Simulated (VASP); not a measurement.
The system is NbI.

```
Nb I
1.0
     0.00000    3.10292    3.10292
     3.10292    0.00000    3.10292
     3.10292    3.10292    0.00000
Nb I
1 1
Direct
  0.00000 0.00000 0.00000
  0.50000 0.50000 0.50000
```

| Property | Result |
| --- | --- |
| Program | VASP 6.6.1 |
| Task | relaxation of cell and atoms |
| Functional | PBE |
| Potentials or basis | VASP PAW PBE potentials, release 64 (Nb_sv, I) |
| Cutoff | 500 eV |
| k mesh | 5 × 5 × 5 |
| Occupations | methfessel-paxton, width 0.005 eV |
| Spin | no spin polarisation |

At the start: pressure -10.1 GPa; volume 29.88 Å³/atom.

**Question.** Where does the relaxation end?

**Answer.** Over 6 steps the energy falls by 235.7 meV/atom and the volume is 23.87 Å³/atom (-20.1 %); space group Fm-3m (No. 225, to 0.1 Å) before and after.

The path:
| step | energy change (eV) | largest force (eV/Å) | pressure (GPa) | volume (Å³) |
| --- | --- | --- | --- | --- |
| 1 | 0.0000 | 0.0000 | -10.07 | 59.75 |
| 2 | -0.4223 | 0.0000 | 5.97 | 44.94 |
| 3 | -0.4714 | 0.0000 | -0.20 | 47.86 |
| 4 | -0.4714 | 0.0000 | 0.19 | 47.64 |
| 5 | -0.4714 | 0.0000 | -0.13 | 47.83 |
| 6 | -0.4715 | 0.0000 | 0.00 | 47.75 |

Final structure:
```xyz
2
Lattice="0.0000 2.8795 2.8795 2.8795 0.0000 2.8795 2.8795 2.8795 0.0000" Properties=species:S:1:pos:R:3 pbc="T T T"
Nb    0.0000    2.8795    2.8795
I     2.8795    2.8795    2.8795
```

Caveat: the volume moved by over 15 % at a fixed basis, so the end points are rough.

The PBE cell relaxation behind this (2 atoms in its input) took 58 s of wall time on one MPI rank of Intel Xeon (Emerald Rapids). Launch command: `mpirun -np 1 vasp_std > vasp.out`. The host was shared, so the time is rough.
